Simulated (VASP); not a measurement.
A run of VASP 6.6.1 is set up as follows.

File INCAR:

```
SYSTEM = AlCu
PREC = Accurate
ENCUT = 520
EDIFF = 1E-6
ISMEAR = 0
SIGMA = 0.1
LREAL = .FALSE.
LASPH = .TRUE.
NELM = 100
ALGO = Normal
ISIF = 2
LWAVE = .FALSE.
LCHARG = .TRUE.
GGA = PE
LELF = .TRUE.
LVHAR = .TRUE.
NBANDS = 22
```

Contents of KPOINTS:

```
regular mesh
0
G
  6 6 6
  0 0 0
```

File POSCAR:

```
AlCu
1.0
    1.8681124400      1.0785552200      6.1012296700
   -1.8681124400      1.0785552200      6.1012296700
    0.0000000000     -2.1571104400      6.1012296700
Al Cu
2 2
Direct
    0.4375000000      0.4375000000      0.4375000000
    0.5625000000      0.5625000000      0.5625000000
    0.9375000000      0.9375000000      0.9375000000
    0.0625000000      0.0625000000      0.0625000000
```

Potentials or basis: VASP PAW PBE potentials, release 64 (Al, Cu).

Run with:

```bash
$ cat potpaw_PBE.64/Al/POTCAR potpaw_PBE.64/Cu/POTCAR > POTCAR
$ mpirun -np 1 vasp_std > vasp.out
```

Problem. Predict the largest force.

Solution. 1.712 eV/Å.

Problem. Estimate the pressure.

Solution. 12.7 GPa.

Problem. Estimate the band gap on the k mesh.

Solution. Zero (bands 14 and 15 overlap by 4.95 eV).

Forces in eV/Å, atoms in the order of the input:
```
Al   0.000  0.000 -1.712
Al   0.000  0.000  1.712
Cu   0.000  0.000  0.570
Cu   0.000  0.000 -0.570
```

Caveat: the cell stands under pressure; forces of over 1 eV/Å act on the atoms, so gaps and moduli don't describe the material at rest.

The PBE single point behind this (4 atoms in its input) took 4.2 min of wall time on one MPI rank of AMD EPYC 7R13. The host was shared, so the time is rough.
